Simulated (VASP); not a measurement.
The system is TlS.

```
Tl S
1.0
     3.59564    0.00000    0.00000
     0.00000    3.59564    0.00000
     0.00000    0.00000    3.59564
Tl S
1 1
Direct
  0.50000 0.50000 0.50000
  0.00000 0.00000 0.00000
```

| Property | Result |
| --- | --- |
| Program | VASP 6.6.1 |
| Task | relaxation of cell and atoms |
| Functional | LDA |
| Potentials or basis | VASP PAW LDA potentials, release 64 (Tl_d, S) |
| Cutoff | 500 eV |
| k mesh | 6 × 6 × 6 |
| Occupations | fermi-dirac, width 0.05 eV |
| Spin | no spin polarisation |

At the start: pressure -5.1 GPa; volume 23.24 Å³/atom.

Question: How do energy, volume and symmetry change on relaxing?

Answer: Over 3 steps the energy falls by 40.6 meV/atom and the volume is 20.97 Å³/atom (-9.8 %); space group Pm-3m (No. 221, to 0.1 Å) before and after.

The path:
| step | energy change (eV) | largest force (eV/Å) | pressure (GPa) | volume (Å³) |
| --- | --- | --- | --- | --- |
| 1 | 0.0000 | 0.0000 | -5.10 | 46.49 |
| 2 | -0.0808 | 0.0000 | 0.44 | 41.68 |
| 3 | -0.0812 | 0.0000 | 0.01 | 41.95 |

Final structure:
```xyz
2
Lattice="3.4746 0.0000 0.0000 0.0000 3.4746 0.0000 0.0000 0.0000 3.4746" Properties=species:S:1:pos:R:3 pbc="T T T"
Tl    1.7373    1.7373    1.7373
S     0.0000    0.0000    0.0000
```

Caveat: an odd number of electrons without spin polarisation forces a metal; a magnetic or distorted state may lie lower.

Time and hardware: the LDA cell relaxation behind this (2 atoms in its input) took 9.8 s of wall time on one MPI rank of Intel Xeon 8481C. Command: `mpirun -np 1 vasp_std > vasp.out`. The host was shared with other jobs.
